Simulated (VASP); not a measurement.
# Mg3CdS4 in VASP: further runs, part 2 of 2

VASP 6.6.1. The steps go on from the part before.

### Step 6. Relaxation of cell and atoms, PBE

This run uses another cell than the first one, of 21.18 Å³/atom, 1.126 times its volume.

The input, INCAR:

```
SYSTEM = Mg3CdS4
  ALGO = Normal
  EDIFF = 1E-6
  EDIFFG = -0.04
  ENCUT = 600
  GGA = PE
  IBRION = 2
  ISIF = 3
  ISMEAR = 0
  LASPH = .True.
  LCHARG = .False.
  LREAL = .False.
  LWAVE = .False.
  NELM = 80
  NSW = 90
  PREC = Accurate
  SIGMA = 0.1
```

The input, KPOINTS:

```
k-points
0
Gamma
  4 4 4
  0 0 0
```

The input, POSCAR:

```
Mg3CdS4
1.0
   -2.7667075100      2.7667075100      5.5334150300
    2.7667075100     -2.7667075100      5.5334150300
    2.7667075100      2.7667075100     -5.5334150300
Mg Cd S
3 1 4
Direct
    0.0000000000      0.0000000000      0.0000000000
    0.7500000000      0.2500000000      0.5000000000
    0.2500000000      0.7500000000      0.5000000000
    0.5000000000      0.5000000000      0.0000000000
    0.7500000000      0.7500000000      0.0000000000
    0.2500000000      0.2500000000      0.0000000000
    0.5000000000      0.0000000000      0.5000000000
    0.0000000000      0.5000000000      0.5000000000
```

Potentials or basis: VASP PAW PBE potentials, release 64 (Mg, Cd, S).

Started as:

```sh
$ cat potpaw_PBE.64/Mg/POTCAR potpaw_PBE.64/Cd/POTCAR potpaw_PBE.64/S/POTCAR > POTCAR
$ mpirun -np 1 vasp_std > vasp.out
```

Wall time 5.3 min (1 thread of Intel Xeon Platinum 8375C at 2.90GHz (Ice Lake), shared host); peak memory 0.45 GiB.

Results (log left out):

* Free energy: -31.2272 eV
* Relaxed volume: 18.65 Å³/atom
* Relaxed cell: a = 6.498 Å, b = 6.498 Å, c = 6.498 Å, α = 131.85°, β = 131.85°, γ = 70.47°
* Space group after relaxing (to 0.05 Å): I4/mmm (No. 139)
* Energy gained by relaxing: 65.6 meV/atom
* Ionic steps: 5
* Pressure after relaxing: 0.2 GPa
* Band gap on the k mesh: 0.94 eV, indirect (least direct gap 1.87 eV)

Step by step:
```csv
step,energy change (eV),largest force (eV/Å),pressure (GPa),volume (Å³)
1,0.0000,0.3600,-7.01,169.43
2,-0.4861,0.4704,1.07,147.70
3,-0.4915,0.4609,0.15,149.50
4,-0.5088,0.3186,0.13,149.41
5,-0.5246,0.0019,0.18,149.21
```

Final structure:
```yaml
crystal:
  lattice:
    - [-2.65104, 2.65104, 5.30770]
    - [2.65104, -2.65104, 5.30770]
    - [2.65104, 2.65104, -5.30770]
  atoms:
    - { symbol: Mg, position: [0.00000, 0.00000, 0.00000] }
    - { symbol: Mg, position: [0.75000, 0.25000, 0.50000] }
    - { symbol: Mg, position: [0.25000, 0.75000, 0.50000] }
    - { symbol: Cd, position: [0.50000, 0.50000, 0.00000] }
    - { symbol: S, position: [0.75819, 0.75819, 0.00000] }
    - { symbol: S, position: [0.24181, 0.24181, 0.00000] }
    - { symbol: S, position: [0.50000, 0.00000, 0.50000] }
    - { symbol: S, position: [0.00000, 0.50000, 0.50000] }
```

Levels at points of the mesh, in eV from the valence-band top:
| k point | band 17 | band 18 | band 19 | band 20 | band 21 | band 22 | band 23 | band 24 | band 25 | band 26 |
| --- | --- | --- | --- | --- | --- | --- | --- | --- | --- | --- |
| (0.00, 0.00, 0.00) | -2.22 | -2.22 | -0.65 | -0.64 | -0.64 | 1.22 | 2.49 | 4.35 | 4.39 | 4.42 |
| (0.50, 0.00, 0.00) | -1.89 | -1.86 | -1.71 | -1.24 | -0.80 | 3.99 | 4.31 | 4.88 | 4.95 | 6.00 |
| (0.50, 0.50, 0.00) | -1.16 | -1.11 | -1.03 | -0.60 | 0.00 | 3.77 | 3.78 | 4.86 | 4.89 | 6.04 |
| (0.50, 0.50, 0.50) | -2.19 | -1.58 | -1.58 | -1.45 | -1.45 | 0.94 | 2.06 | 4.03 | 4.15 | 4.45 |

A k mesh can miss the band edges. A hybrid or GW would open this gap; PBE tends to underestimate it.

### Step 7. Single point, PBE

This run uses another cell than the first one, of 18.71 Å³/atom, 0.995 times its volume.

The input, INCAR:

```
SYSTEM = Mg3CdS4
PREC = Accurate
ENCUT = 520
EDIFF = 1E-6
ISMEAR = 0
SIGMA = 0.02
LREAL = .FALSE.
LASPH = .TRUE.
NELM = 100
ALGO = Normal
ISIF = 2
LWAVE = .FALSE.
LCHARG = .FALSE.
GGA = PE
NBANDS = 31
```

The input, KPOINTS:

```
Automatic mesh
0
G
  8 8 8
  0 0 0
```

The input, POSCAR:

```
Mg3CdS4
1.0
   -2.6530939753      2.6530939753      5.3162268784
    2.6530939753     -2.6530939753      5.3162268784
    2.6530939753      2.6530939753     -5.3162268784
Mg Cd S
3 1 4
Direct
    0.0000000000      0.0000000000      0.0000000000
    0.7500000000      0.2500000000      0.5000000000
    0.2500000000      0.7500000000      0.5000000000
    0.5000000000      0.5000000000      0.0000000000
    0.7578278253      0.7578278253      0.0000000000
    0.2421721747      0.2421721747      0.0000000000
    0.5000000000      0.0000000000      0.5000000000
    0.0000000000      0.5000000000      0.5000000000
```

Potentials or basis: VASP PAW PBE potentials, release 64 (Mg, Cd, S).

Started as:

```sh
$ cat potpaw_PBE.64/Mg/POTCAR potpaw_PBE.64/Cd/POTCAR potpaw_PBE.64/S/POTCAR > POTCAR
$ mpirun -np 1 vasp_std > vasp.out
```

OUTCAR:

```text
SYSTEM = Mg3CdS4
   PREC = Accurate
   ENCUT = 520
   EDIFF = 1E-6
   ISMEAR = 0
   LREAL = .FALSE.
   LASPH = .TRUE.
   NELM = 100
   ISIF = 2
   GGA = PE

 ion  position               nearest neighbor table
   1  0.000  0.000  0.000-   5 2.57   6 2.57   7 2.65   8 2.65   8 2.65   7 2.65
   2  0.750  0.250  0.500-   5 2.65   6 2.65   5 2.65   6 2.65   7 2.66   8 2.66
   3  0.250  0.750  0.500-   5 2.65   6 2.65   5 2.65   6 2.65   7 2.66   8 2.66
   4  0.500  0.500  0.000-   7 2.65   8 2.65   7 2.65   8 2.65   5 2.74   6 2.74
   5  0.758  0.758  0.000-   1 2.57   2 2.65   3 2.65   2 2.65   3 2.65   4 2.74
   6  0.242  0.242  0.000-   1 2.57   3 2.65   2 2.65   2 2.65   3 2.65   4 2.74
   7  0.500  0.000  0.500-   1 2.65   4 2.65   4 2.65   1 2.65   3 2.66   2 2.66
[... 1031 lines left out ...]
  external PRESSURE =      -0.7896713 kB  Pullay stress =       0.0000000 kB

 VOLUME and BASIS-vectors are now :
 -----------------------------------------------------------------------------
  energy-cutoff  :      520.00
  volume of cell :      149.68
      direct lattice vectors                 reciprocal lattice vectors
    -2.653093975  2.653093975  5.316226878     0.000000000  0.188459212  0.094051667
     2.653093975 -2.653093975  5.316226878     0.188459212  0.000000000  0.094051667
     2.653093975  2.653093975 -5.316226878     0.188459212  0.188459212  0.000000000

 POSITION                                       TOTAL-FORCE (eV/Angst)
 -----------------------------------------------------------------------------------
      0.00000      0.00000      0.00000         0.000000      0.000000     -0.000000
      0.00000      2.65309      2.65811         0.000000      0.000000     -0.000000
      2.65309      0.00000      2.65811         0.000000      0.000000      0.000000
      0.00000      0.00000      5.31623         0.000000      0.000000      0.000000
      0.00000      0.00000      8.05757         0.000000      0.000000      0.028214
      0.00000      0.00000      2.57488        -0.000000     -0.000000     -0.028214
      0.00000      2.65309      0.00000         0.000000      0.000000     -0.000000
      2.65309      0.00000      0.00000         0.000000      0.000000     -0.000000
 -----------------------------------------------------------------------------------
    total drift:                               -0.000000     -0.000000      0.000000

  FREE ENERGIE OF THE ION-ELECTRON SYSTEM (eV)
  ---------------------------------------------------
  free  energy   TOTEN  =       -31.2254352433 eV

  energy  without entropy=      -31.2254352433  energy(sigma->0) =      -31.22543524
```

stdout:

```text
POSCAR found type information on POSCAR MgCdS
 POSCAR found :  3 types and       8 ions
 scaLAPACK will be used
 LDA part: xc-table for (Slater+PW92), standard interpolation
 POSCAR, INCAR and KPOINTS ok, starting setup
 FFT: planning ... GRIDC
 FFT: planning ... GRID_SOFT
 FFT: planning ... GRID
 WAVECAR not read
 entering main loop
```

Wall time 4.6 min (1 thread of Intel Xeon Platinum 8375C at 2.90GHz (Ice Lake), shared host); peak memory 0.48 GiB.

Results:

```
Free energy            : -31.2254 eV
Pressure               : -0.1 GPa
Largest force          : 0.028 eV/Å
Band gap on the k mesh : 0.94 eV, indirect (least direct gap 1.87 eV)
```

Forces on the atoms (eV/Å):
```
Mg   0.000  0.000  0.000
Mg   0.000  0.000  0.000
Mg   0.000  0.000  0.000
Cd   0.000  0.000  0.000
S    0.000  0.000  0.028
S    0.000  0.000 -0.028
S    0.000  0.000  0.000
S    0.000  0.000  0.000
```

Levels at points of the mesh, in eV from the valence-band top:
| k point | band 17 | band 18 | band 19 | band 20 | band 21 | band 22 | band 23 | band 24 | band 25 | band 26 |
| --- | --- | --- | --- | --- | --- | --- | --- | --- | --- | --- |
| (0.00, 0.00, 0.00) | -2.21 | -2.21 | -0.64 | -0.64 | -0.64 | 1.23 | 2.47 | 4.32 | 4.40 | 4.40 |
| (0.50, 0.00, 0.00) | -1.88 | -1.86 | -1.71 | -1.23 | -0.79 | 3.98 | 4.31 | 4.86 | 4.93 | 6.00 |
| (0.50, 0.50, 0.00) | -1.15 | -1.11 | -1.03 | -0.60 | 0.00 | 3.76 | 3.78 | 4.86 | 4.88 | 6.04 |
| (0.50, 0.50, 0.50) | -2.18 | -1.58 | -1.58 | -1.44 | -1.44 | 0.94 | 2.05 | 4.01 | 4.14 | 4.45 |

A k mesh can miss the band edges. Expect the measured gap to be larger: semilocal functionals such as PBE lack the derivative discontinuity.

### Step 8. The runs side by side

```csv
task,cell,k mesh,cutoff (eV),smearing,gap on the mesh (eV),pressure (GPa),largest force (eV/Å)
single point,"a = 6.516 Å, angles 131.9, 131.9, 70.5°, 8 atoms",4 × 4 × 4,520,gaussian 0.1 eV,0.95,-0.4,0.06
single point,"a = 5.306, b = 5.306, c = 6.507 Å, angles 114.1, 114.1, 90.0°, 8 atoms",4 × 4 × 4,520,gaussian 0.1 eV,0.94,-0.1,0.03
single point,"a = 6.777 Å, angles 131.8, 131.8, 70.5°, 8 atoms",4 × 4 × 4,520,gaussian 0.1 eV,0.99,-7.0,0.36
single point,"a = 5.306, b = 5.306, c = 6.506 Å, angles 114.1, 114.0, 90.0°, 8 atoms",4 × 4 × 4,520,gaussian 0.1 eV,0.94,-0.1,0.02
relaxation of cell and atoms,"relaxed from a = 6.777 Å, angles 131.8, 131.8, 70.5°, 8 atoms",4 × 4 × 4,600,gaussian 0.1 eV,0.94,0.2,-
single point,"a = 6.507 Å, angles 131.9, 131.9, 70.4°, 8 atoms",8 × 8 × 8,520,gaussian 0.02 eV,0.94,-0.1,0.03
```

Alike in all rows: level PBE; potentials or basis VASP PAW PBE potentials, release 64 (Mg, Cd, S); no spin polarisation.

Total energies depend on the potentials used, so only differences within one code and one set of settings carry meaning.
